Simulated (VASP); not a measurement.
Write the native input for VASP 6.6.1 that does the following.

```
Task                   : single point
Functional             : PBEsol
Potentials or basis    : VASP PAW PBE potentials, release 64 (Si, W_sv)
Cutoff                 : 500 eV
k mesh                 : 18 × 18 × 18
Occupations            : gaussian, width 0.1 eV
Spin                   : no spin polarisation
Dipole correction      : no
Further INCAR settings : ALGO = Normal; EDIFF = 1e-06; NBANDS = 18
```

The structure of Si2W lies in POSCAR:

```
Si2W
1.0
   -1.6014331090      1.6014331090      3.9081615008
    1.6014331090     -1.6014331090      3.9081615008
    1.6014331090      1.6014331090     -3.9081615008
Si W
2 1
Direct
    0.3345098644      0.3345098644      0.0000000000
    0.6654901356      0.6654901356      0.0000000000
    0.0000000000      0.0000000000      0.0000000000
```

One way to write it, as run:

INCAR

```
SYSTEM = Si2W
PREC = Accurate ; ENCUT = 500
EDIFF = 1E-6 ; ISMEAR = 0
SIGMA = 0.1 ; LREAL = .False.
LASPH = .True. ; NELM = 120
ALGO = Normal ; ISIF = 2
LWAVE = .False. ; LCHARG = .False.
GGA = PS ; NBANDS = 18
GGA_COMPAT = .False.
```

KPOINTS

```
regular mesh
0
Gamma
  18 18 18
  0 0 0
```

Potentials or basis: VASP PAW PBE potentials, release 64 (Si, W_sv).

Command:

```sh
$ cat potpaw_PBE.64/Si/POTCAR potpaw_PBE.64/W_sv/POTCAR > POTCAR
$ mpirun -np 1 vasp_std > vasp.out
```

Results of the run:

| Quantity | Value |
| --- | --- |
| Pressure | 0.2 GPa |
| Band gap on the k mesh | zero (bands 11 and 12 overlap by 1.30 eV) |

Caveat: the PAW data sets were made with another functional, which shifts forces and pressure a little; spin-orbit coupling is left out, which moves the levels of the heavy elements.

Run time: 7.7 min on 1 thread of Intel(R) Xeon(R) Processor (Emerald Rapids) (shared host), peak memory 0.45 GiB.
